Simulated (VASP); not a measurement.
AlNi: single point with PBE

Crystal: AlNi.

```xyz
2
Lattice="1.8929 -1.8929 0.0000 2.1924 2.1923 0.0000 0.0000 0.0000 2.9004" Properties=species:S:1:pos:R:3 pbc="T T T"
Al    0.0000    0.0000    0.0000
Ni    2.0426    0.1497    1.4502
```

This cell differs from its parent crystal: normal strain along x -0.0733, normal strain along y +0.0733.

```
Program                : VASP 6.6.1
Task                   : single point
Functional             : PBE
Potentials or basis    : VASP PAW PBE potentials, release 64 (Al, Ni)
Cutoff                 : 520 eV
k mesh                 : 16 × 16 × 16
Occupations            : gaussian, width 0.15 eV
Spin                   : no spin polarisation
Dipole correction      : no
Further INCAR settings : ALGO = Fast; EDIFF = 1e-06; NBANDS = 14
```

The pressure is 1.7 GPa. The band gap on the k mesh is zero (an odd number of electrons rules out a gap without spin polarisation).

Stress tensor (GPa, compression positive):
```
 3.26 -6.15  0.00
-6.15  3.26  0.00
 0.00  0.00 -1.44
```

Levels at points of the mesh, in eV from the Fermi level:
| k point | band 5 | band 6 | band 7 | band 8 | band 9 | band 10 |
| --- | --- | --- | --- | --- | --- | --- |
| (0.00, 0.00, 0.00) | -1.47 | -1.33 | 3.11 | 5.29 | 7.19 | 8.26 |
| (0.50, 0.00, 0.00) | -2.27 | -1.56 | -0.11 | 8.12 | 8.23 | 9.72 |
| (0.00, 0.50, 0.00) | -1.83 | -1.29 | -1.16 | 8.13 | 9.55 | 9.94 |
| (0.50, 0.50, 0.00) | -2.17 | -2.00 | -1.13 | 1.75 | 2.44 | 12.20 |
| (0.00, 0.00, 0.50) | -1.83 | -1.40 | -0.68 | 7.65 | 7.73 | 8.87 |
| (0.50, 0.00, 0.50) | -2.27 | -2.15 | -0.89 | 2.17 | 3.04 | 10.72 |
| (0.00, 0.50, 0.50) | -1.76 | -1.73 | -1.22 | 0.81 | 1.76 | 14.32 |
| (0.50, 0.50, 0.50) | -0.84 | 1.93 | 2.10 | 2.22 | 3.60 | 3.71 |

It took 8.6 min on 1 thread of Oxide Virtual Turin-like Processor, on a shared host, peak memory 0.45 GiB.

Caveat: the cell differs from its parent crystal (normal strain along x -0.0733, normal strain along y +0.0733). Spin polarisation is off, so any magnetic state and its effect on volume and gap are missing.
